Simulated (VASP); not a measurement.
# B15As16 (a cell with a defect) in VASP: further runs, part 4 of 4

VASP 6.6.1. Earlier steps stand in the parts before.

## 5. Single point, PBE

The input, INCAR:

```
SYSTEM = B15As16
  ALGO = Normal
  EDIFF = 1E-6
  ENCUT = 420
  GGA = PE
  GGA_COMPAT = .False.
  ISIF = 2
  ISMEAR = -1
  LASPH = .True.
  LCHARG = .False.
  LREAL = Auto
  LWAVE = .False.
  NBANDS = 84
  NELECT = 128.0
  NELM = 120
  PREC = Accurate
  SIGMA = 0.01
```

The input, KPOINTS:

```
k-points
0
Gamma
  1 1 1
  0 0 0
```

The input, POSCAR:

```
B15As16
1.0
   -4.8093417967      4.8093417967     -4.8093417967
    4.8093417967      4.8093417967      4.8093417967
    4.8093417967     -4.8093417967     -4.8093417967
B As
15 16
Direct
   -0.0011267136      0.0008352282      0.7501266281
   -0.0017384331      0.2469379435      0.4961891811
   -0.0010729666      0.5009322720      0.2501347910
   -0.0003445641      0.7476775585     -0.0030577047
    0.2449790239      0.0002107634      0.4962292843
    0.2449566759      0.2469556210      0.2493299770
    0.2521928576      0.5009408938      0.0041029494
    0.2522252322      0.7548368790      0.7501472802
    0.4989566243      0.0009512749      0.2501661809
    0.4989204576      0.2540703673      0.0040906366
    0.4989131823      0.7548804987      0.5032981341
    0.7457552942      0.0016815704     -0.0030293729
    0.7529134744      0.2541418864      0.7501493665
    0.7529294911      0.5009000684      0.5033692149
    0.7457342937      0.7477100370      0.2508830321
   -0.0021547197     -0.0002002174     -0.0012324545
    0.0000650077      0.2506106291      0.7501423217
    0.0000736989      0.5008983015      0.4998679982
   -0.0021374471      0.7495509951      0.2490674450
    0.2486174564      0.0019767296      0.7501423485
    0.2567394736      0.2587007393      0.5079070003
    0.2486263633      0.5009161922      0.2512344275
    0.2503366491      0.7512286639      0.0004447726
    0.4989339593      0.0020512565      0.4998656658
    0.4989509113      0.2506452023      0.2512758227
    0.4989621901      0.5008938365     -0.0075908715
    0.4989686111      0.7431493223      0.7501713672
    0.7475461744     -0.0001944816      0.2490353210
    0.7492403255      0.2523068562      0.0004233414
    0.7410821071      0.5009469122      0.7501540018
    0.7492044710      0.7511484167      0.5015021263
```

Potentials or basis: VASP PAW PBE potentials, release 64 (B, As).

On the command line:

```sh
$ cat potpaw_PBE.64/B/POTCAR potpaw_PBE.64/As/POTCAR > POTCAR
$ mpirun -np 1 vasp_gam > vasp.out
```

OUTCAR:

```text
SYSTEM = B15As16
   EDIFF = 1E-6
   ENCUT = 420
   GGA = PE
   ISIF = 2
   ISMEAR = -1
   LASPH = .True.
   LREAL = Auto
   NELECT = 128.0
   NELM = 120
   PREC = Accurate

 ion  position               nearest neighbor table
   1  0.999  0.001  0.750-  31 2.08  16 2.08  20 2.08  17 2.08
   2  0.998  0.247  0.496-  28 2.07  21 2.09  17 2.10  18 2.10
   3  0.999  0.501  0.250-  19 2.08  22 2.08  29 2.08  18 2.08
   4  1.000  0.748  0.997-  23 2.07  30 2.09  19 2.10  16 2.10
   5  0.245  0.000  0.496-  19 2.07  21 2.09  20 2.10  24 2.10
   6  0.245  0.247  0.249-  16 2.07  21 2.09  22 2.10  25 2.10
[... 12 lines left out ...]
  19  0.998  0.750  0.249-   5 2.07   3 2.08   4 2.10  15 2.10
  20  0.249  0.002  0.750-   8 2.07   1 2.08   5 2.10  10 2.10
  21  0.257  0.259  0.508-   2 2.09   5 2.09   6 2.09
  22  0.249  0.501  0.251-   7 2.07   3 2.08   6 2.10  11 2.10
  23  0.250  0.751  0.000-   4 2.07   9 2.08   7 2.10   8 2.10
  24  0.499  0.002  0.500-  11 2.07   9 2.08  13 2.10   5 2.10
  25  0.499  0.251  0.251-  10 2.07   9 2.08  14 2.10   6 2.10
  26  0.499  0.501  0.992-   7 2.09  15 2.09  10 2.09
  27  0.499  0.743  0.750-   8 2.09  12 2.09  11 2.09
  28  0.748  1.000  0.249-   2 2.07   9 2.08  12 2.10  15 2.10
  29  0.749  0.252  0.000-  12 2.07   3 2.08  13 2.10  10 2.10
  30  0.741  0.501  0.750-   4 2.09  14 2.09  13 2.09
  31  0.749  0.751  0.502-  15 2.07   1 2.08  14 2.10  11 2.10

  LATTYP: Found a body centered cubic cell.
 ALAT       =     9.6186835934

  Lattice vectors:

 A1 = (  -4.8093417967,   4.8093417967,  -4.8093417967)
 A2 = (   4.8093417967,   4.8093417967,   4.8093417967)
 A3 = (   4.8093417967,  -4.8093417967,  -4.8093417967)

Analysis of symmetry for initial positions (statically):
=====================================================================
 Subroutine PRICEL returns:
 Original cell was already a primitive cell.

 Routine SETGRP: Setting up the symmetry group for a
 body centered cubic supercell.

 Subroutine GETGRP returns: Found  1 space group operations
 (whereof  1 operations were pure point group operations)
 out of a pool of 48 trial point group operations.

The static configuration has the point symmetry C_1 .

Analysis of symmetry for dynamics (positions and initial velocities):
=====================================================================
 Subroutine PRICEL returns:
 Original cell was already a primitive cell.

 Routine SETGRP: Setting up the symmetry group for a
 body centered cubic supercell.

 Subroutine GETGRP returns: Found  1 space group operations
 (whereof  1 operations were pure point group operations)
 out of a pool of 48 trial point group operations.

The dynamic configuration has the point symmetry C_1 .

 Subroutine INISYM returns: Found  1 space group operations
 (whereof  1 operations are pure point group operations),
 and found     1 'primitive' translations

----------------------------------------------------------------------------------------

                                     Primitive cell

  volume of cell :     444.9558

  direct lattice vectors                    reciprocal lattice vectors
    -4.809341797  4.809341797 -4.809341797     0.000000000  0.103964330 -0.103964330
     4.809341797  4.809341797  4.809341797     0.103964330  0.103964330  0.000000000
[... 97 lines left out ...]

 Following reciprocal coordinates:
            Coordinates               Weight
  0.000000  0.000000  0.000000      1.000000
   k-points           NKPTS =      1   k-points in BZ     NKDIM =      1   number of bands    NBANDS=     84
   number of dos      NEDOS =    301   number of ions     NIONS =     31
   total plane-waves  NPLWV = 175616
   dimension x,y,z NGX =    56 NGY =   56 NGZ =   56
   dimension x,y,z NGXF=   112 NGYF=  112 NGZF=  112
   ions per type =              15  16
   NGX,Y,Z   is equivalent  to a cutoff of  11.18, 11.18, 11.18 a.u.
   NGXF,Y,Z  is equivalent  to a cutoff of  22.35, 22.35, 22.35 a.u.
 SYSTEM =  B15As16
   PREC   = accura    normal or accurate (medium, high low for compatibility)
   ISTART =      0    job   : 0-new  1-cont  2-samecut
   ICHARG =      2    charge: 1-file 2-atom 10-const
   ISPIN  =      1    spin polarized calculation?
   LNONCOLLINEAR =      F non collinear calculations
   LSORBIT =      F    spin-orbit coupling
   LASPH  =      T    aspherical Exc in radial PAW
   ENCUT  =  420.0 eV  30.87 Ry    5.56 a.u.  13.92 13.92 13.92*2*pi/ulx,y,z
   NELM   =    120;   NELMIN=  2; NELMDL= -5     # of ELM steps
   EDIFF  = 0.1E-05   stopping-criterion for ELM
   LREAL  =      T    real-space projection
   EDIFFG = 0.1E-04   stopping-criterion for IOM
   NSW    =      0    number of steps for IOM
   IBRION =     -1    ionic relax: 0-MD 1-quasi-New 2-CG
   NFREE  =      0    steps in history (QN), initial steepest desc. (CG)
   ISIF   =      2    stress and relaxation
   ISYM   =      2    0-nonsym 1-usesym 2-fastsym
   POTIM  = 0.5000    time-step for ionic-motion
   TEBEG  =    0.0;   TEEND  =   0.0 temperature during run
   PSTRESS=    0.0 pullay stress
   NELECT =     128.0000    total number of electrons
   NUPDOWN=      -1.0000    fix difference up-down
   EMIN   =  10.00;   EMAX   =-10.00  energy-range for DOS
   EFERMI =   0.00;   METHOD = LEGACY
   ISMEAR =    -1;   SIGMA  =   0.01  broadening in eV -4-tet -1-fermi 0-gaus
   EFERMI_NEDOS =   21; number of points for ismear=-14 and -15
   IALGO  =     38    algorithm
   IMIX   =      4    mixing-type and parameters
     AMIX     =   0.40;   BMIX     =  1.00
     AMIX_MAG =   1.60;   BMIX_MAG =  1.00
  volume/ion in A,a.u.               =      14.35        96.86
  Fermi-wavevector in a.u.,A,eV,Ry     =   1.080702  2.042230 15.890465  1.167916
  Thomas-Fermi vector in A             =   2.216699
   LORBIT       =      0    0 simple, 1 ext, 2 COOP (PROOUT), +10 PAW based schemes
   GGA     = PE    functional components
   LHFCALC =     F    Hartree Fock is set to
   AEXX    =    0.0000 exact exchange contribution
   IVDW    =     0    specifies the selected vdW correction
   LEPSILON=     F    determine dielectric tensor
   LRPA    =     F    only Hartree local field effects (RPA)
 non-spin polarized calculation
  energy-cutoff  :      420.00
  volume of cell :      444.96
 maximum number of plane-waves:      4343
 NGX is ok and might be reduce to    54
   NGX = 27   NGY = 27   NGZ = 27

 number of electron     127.9999998 magnetization

 Free energy of the ion-electron system (eV)
  ---------------------------------------------------
  ext. energy  EPLUGINS =         0.00000000
  ---------------------------------------------------
  free energy    TOTEN  =      -150.12731476 eV

  energy without entropy =     -150.12731476  energy(sigma->0) =     -150.12731476

 E-fermi :   6.8326     XC(G=0): -10.4947

 val. band max:        6.5245317421   @ k =   0.0000   0.0000   0.0000
 cond. band min:       7.0987285378   @ k =   0.0000   0.0000   0.0000
 fundamental gap:      0.5741967957
 Fermi energy:         6.8325655044

 k-point     1 :       0.0000    0.0000    0.0000
  band No.  band energies     occupation
      1      -9.4752      2.00000
      2      -7.2592      2.00000
      3      -7.2590      2.00000
      4      -7.1855      2.00000
      5      -7.1853      2.00000
      6      -7.1849      2.00000
[... 68 lines left out ...]
     75       9.0169      0.00000
     76       9.0175      0.00000
 [bands above 76 left out]

------------------------ aborting loop because EDIFF is reached ----------------------------------------

  FORCE on cell =-STRESS in cart. coord.  units (eV):
  Direction    XX          YY          ZZ          XY          YZ          ZX
  --------------------------------------------------------------------------------------
  -------------------------------------------------------------------------------------
  Total       36.9907057     36.9850835     36.9800768      0.0115645      0.0143266      0.0059174
  in kB      133.1944957    133.1742517    133.1562236      0.0416411      0.0515867      0.0213070
  external PRESSURE =     133.1749904 kB  Pullay stress =       0.0000000 kB

 VOLUME and BASIS-vectors are now :
 -----------------------------------------------------------------------------
  energy-cutoff  :      420.00
  volume of cell :      444.96
      direct lattice vectors                 reciprocal lattice vectors
    -4.809341797  4.809341797 -4.809341797     0.000000000  0.103964330 -0.103964330
     4.809341797  4.809341797  4.809341797     0.103964330  0.103964330  0.000000000
     4.809341797 -4.809341797 -4.809341797     0.103964330  0.000000000 -0.103964330

 POSITION                                       TOTAL-FORCE (eV/Angst)
 -----------------------------------------------------------------------------------
     -1.19229      1.20032     -8.40752        -0.001615      0.003589     -0.002035
     -1.22703      3.60225     -5.99972         0.214059     -0.045090      0.043205
     -1.19204      6.01035     -3.59801        -0.001964     -0.001734     -0.003951
      3.58279      3.60889     -6.00648         0.212609      0.042757     -0.042196
      1.20936     -1.20733     -3.56371        -0.044814     -0.040464     -0.216684
      1.20873      1.16666     -1.18950        -0.038496      0.213426      0.033537
[... 23 lines left out ...]
      2.45285      2.36560     -4.76264         0.087321     -0.105561      0.090647
      2.42124      4.80381     -2.40255         0.123183      0.023572     -0.115131
 -----------------------------------------------------------------------------------
    total drift:                                0.047702      0.022791      0.039385

  FREE ENERGIE OF THE ION-ELECTRON SYSTEM (eV)
  ---------------------------------------------------
  free  energy   TOTEN  =      -150.1273147569 eV

  energy  without entropy=     -150.1273147569  energy(sigma->0) =     -150.12731476
```

Run time: 41 s. Hardware: 1 thread of Intel Xeon 6975P-C (Granite Rapids), shared host; peak memory 0.39 GiB.

Results:

* Free energy: -150.1273 eV
* Largest force: 0.225 eV/Å

Forces in eV/Å, atoms in the order of the input:
```
B   -0.002  0.004 -0.002
B    0.214 -0.045  0.043
B   -0.002 -0.002 -0.004
B    0.213  0.043 -0.042
B   -0.045 -0.040 -0.217
B   -0.038  0.213  0.034
B    0.041 -0.045  0.212
B    0.046 -0.216  0.046
B   -0.002 -0.002 -0.001
B   -0.215 -0.040 -0.042
B   -0.215  0.035  0.033
B    0.038  0.040 -0.215
B   -0.041 -0.213 -0.039
B   -0.038  0.038  0.214
B    0.038  0.213 -0.043
As  -0.118  0.017  0.125
As  -0.103 -0.011 -0.111
As  -0.114  0.127  0.028
As  -0.116 -0.122 -0.015
As   0.112 -0.021  0.111
As   0.096  0.097 -0.090
As   0.117 -0.114  0.024
As   0.026  0.123 -0.116
As  -0.025  0.118  0.111
As  -0.020 -0.117 -0.115
As  -0.094  0.095  0.099
As  -0.099 -0.093 -0.096
As   0.022 -0.118  0.118
As   0.115  0.118 -0.024
As   0.087 -0.106  0.091
As   0.123  0.024 -0.115
```

Levels at points of the mesh, in eV from the Fermi level:
| k point | band 62 | band 63 | band 64 | band 65 | band 66 | band 67 |
| --- | --- | --- | --- | --- | --- | --- |
| (0.00, 0.00, 0.00) | -0.31 | -0.31 | -0.31 | 0.27 | 0.27 | 0.42 |

Caveat: the k points lie up to 0.92 Å⁻¹ apart; the cell carries a net charge on a neutralising background, which shifts energy and pressure; the cell is charged against a uniform background, so pressure and absolute levels hang on convention.

## 6. Single point, PBE

The input, INCAR:

```
SYSTEM = B15As16
  PREC = Accurate
  ENCUT = 420
  EDIFF = 1E-6
  ISMEAR = -1
  SIGMA = 0.01
  LREAL = Auto
  LASPH = .TRUE.
  NELM = 120
  ALGO = Normal
  ISIF = 2
  LWAVE = .FALSE.
  LCHARG = .FALSE.
  GGA = PE
  NELECT = 126.0
  NBANDS = 84
  GGA_COMPAT = .FALSE.
```

The input, KPOINTS:

```
regular mesh
0
G
  1 1 1
  0 0 0
```

The input, POSCAR:

```
B15As16
1.0
   -4.8093417967      4.8093417967     -4.8093417967
    4.8093417967      4.8093417967      4.8093417967
    4.8093417967     -4.8093417967     -4.8093417967
B As
15 16
Direct
    0.0009534764      0.0005988082      0.7494004840
    0.0049963323      0.2521898870      0.4998053378
    0.0009529542      0.5005782348      0.2493086635
   -0.0032059602      0.7470706950     -0.0030248159
    0.2526293864      0.0047597685      0.4999015860
    0.2453423903      0.2449299675      0.2416602126
    0.2544080845      0.5017073162     -0.0015246960
    0.2488987536      0.7563252166      0.7492771268
    0.5008923924      0.0005178862      0.2493763685
    0.5021786921      0.2540446993     -0.0012963028
    0.4996974229      0.7488375450      0.5016981768
    0.7473467017     -0.0036765313     -0.0030831663
    0.7565844281      0.2485246151      0.7492958645
    0.7491038679      0.4994154481      0.5017207152
    0.7528127465      0.7524599181      0.2570356410
   -0.0031262631     -0.0034723124     -0.0053124889
    0.0050227943      0.2499002733      0.7492722214
    0.0004633519      0.5010888980      0.5002473638
    0.0013458881      0.7519151297      0.2503000258
    0.2503123793      0.0047225342      0.7493425542
    0.2574408238      0.2570886677      0.4962857646
    0.2512566530      0.4999450621      0.2482324340
    0.2495373716      0.7502216530     -0.0016610094
    0.5014512630      0.0000682187      0.5002728405
    0.5003717531      0.2508685527      0.2482462368
    0.5106096957      0.5100702799      0.0026347037
    0.4912474124      0.7440681885      0.7492680741
    0.7522673629      0.0009779533      0.2503236326
    0.7506240621      0.2490955328     -0.0016097152
    0.7445476228      0.4909753181      0.7493761831
    0.7515245460      0.7512593388      0.5041260428
```

Potentials or basis: VASP PAW PBE potentials, release 64 (B, As).

On the command line:

```sh
$ cat potpaw_PBE.64/B/POTCAR potpaw_PBE.64/As/POTCAR > POTCAR
$ mpirun -np 1 vasp_gam > vasp.out
```

It took 46 s on 1 thread of Intel Xeon 6975P-C (Granite Rapids), shared host; peak memory 0.39 GiB.

It converged, with:

| Quantity | Value |
| --- | --- |
| Free energy | -163.2018 eV |
| Largest force | 0.433 eV/Å |

Forces on the atoms (eV/Å):
```
B    0.002 -0.001  0.001
B    0.093  0.102  0.020
B    0.000 -0.007  0.005
B    0.080 -0.103 -0.017
B   -0.025  0.095 -0.088
B   -0.128 -0.010  0.136
B    0.026  0.092  0.071
B    0.133 -0.003  0.132
B   -0.002  0.003  0.003
B   -0.080  0.095 -0.018
B   -0.091 -0.103  0.022
B    0.024 -0.098 -0.082
B   -0.131  0.002 -0.134
B   -0.023 -0.100  0.087
B    0.136  0.010 -0.134
As  -0.102 -0.140  0.092
As  -0.094  0.127 -0.090
As  -0.083 -0.012  0.005
As  -0.085  0.029 -0.003
As   0.094  0.127  0.101
As   0.291 -0.076 -0.292
As   0.090  0.035  0.001
As  -0.002 -0.020 -0.086
As  -0.006 -0.016  0.088
As   0.003  0.023 -0.095
As  -0.295 -0.082  0.301
As  -0.297  0.087 -0.302
As  -0.008  0.021  0.089
As   0.086 -0.025 -0.002
As   0.297  0.087  0.294
As   0.093 -0.142 -0.103
```

Levels at points of the mesh, in eV from the Fermi level:
```csv
k point,band 60,band 61,band 62,band 63,band 64,band 65,band 66,band 67
"(0.00, 0.00, 0.00)",-1.60,-1.60,-0.06,-0.06,0.05,0.63,0.76,0.79
```

Caveat: the k points lie up to 0.92 Å⁻¹ apart; the cell carries a net charge on a neutralising background, which shifts energy and pressure; the cell is charged against a uniform background, so pressure and absolute levels hang on convention.
